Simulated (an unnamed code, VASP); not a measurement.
**RbBr in VASP and in the unnamed code**

INCAR

```
ALGO     = Normal         # electronic algorithm
EDIFF    = 1E-8           # SCF threshold, eV
ENCUT    = 520            # plane-wave cutoff, eV
GGA      = PS             # functional
ISIF     = 2              # what is computed and relaxed
ISMEAR   = -1             # smearing method
LASPH    = True           # aspherical terms in the spheres
LCHARG   = False          # write CHGCAR
LEFG     = True         
LREAL    = False          # projectors in reciprocal space
LWAVE    = False          # write WAVECAR
NBANDS   = 15             # bands
NELM     = 80             # most SCF steps
PREC     = Accurate       # precision mode
SIGMA    = 0.03           # smearing width, eV
```

The input KPOINTS:

```
k-points
0
Gamma
  7 7 7
```

Contents of POSCAR:

```
RbBr
1.0
    0.0000000000      3.4275000000      3.4960500000
    3.4275000000      0.0000000000      3.4960500000
    3.4275000000      3.4275000000      0.0000000000
Rb Br
1 1
Direct
    0.0000000000      0.0000000000      0.0000000000
    0.5000000000      0.5000000000      0.5000000000
```

Input for the unnamed code:

```yaml
crystal:
  lattice:
    - [0.0, 3.4275, 3.49605]
    - [3.4275, 0.0, 3.49605]
    - [3.4275, 3.4275, 0.0]
  atoms:
    - { symbol: Rb, position: [0.0, 0.0, 0.0] }
    - { symbol: Br, position: [0.5, 0.5, 0.5] }
kpoints:
  mp_grid: { grid: [7, 7, 7] }
scf:
  occupations: { method: fermi_dirac, width: 0.03 }
hamiltonian:
  xc: pbesol
  pseudopotentials: { kind: all_electron, datasets: crystal }
output:
  forces: true
  stress: true
  eigenvalues: true
  efg: { contact_densities: true }
```

Change from the starting cell: zz strain of +2 %, crystal datasets.

Alike in both runs: task electric field gradients; functional PBEsol; k mesh 7 × 7 × 7; occupations fermi-dirac, width 0.03 eV; no spin polarisation.

|  | VASP | unnamed code |
| --- | --- | --- |
| version | VASP 6.6.1 | unnamed code |
| potentials or method | VASP PAW PBE potentials, release 64 (Rb_sv, Br), cutoff 520 eV | all-electron PAW with datasets made for the crystal, scalar-relativistic |

```tsv
	VASP	unnamed code	unnamed code less VASP
gap on the k mesh at the Fermi level (eV)	4.16	4.16	+0.003
pressure (GPa)	-0.3	-0.3	-0.03
traceless stress, the component that is largest in VASP (GPa)	-0.32	-0.32	+0.006
size of Vzz on the site where it differs most (V/Å²)	5.8	6.8	+0.95
```

VASP's potentials were made for PBE, not for PBEsol. The unnamed code ran all-electron here, and VASP with PAW potentials.

Run times:

- unnamed code: 3.9 s of wall time on 1 thread of an Arm Neoverse V2, started by `dft run input.yaml --threads 1 --pin off --max-ram 3072MiB --backend cpu --events-out ev --progress --plain --runs-dir out`.

Each run was timed once on a host shared with other jobs, which can slow it. A run may also have computed things that aren't shown. The unnamed code was a development build. These times show the scale of the cost.
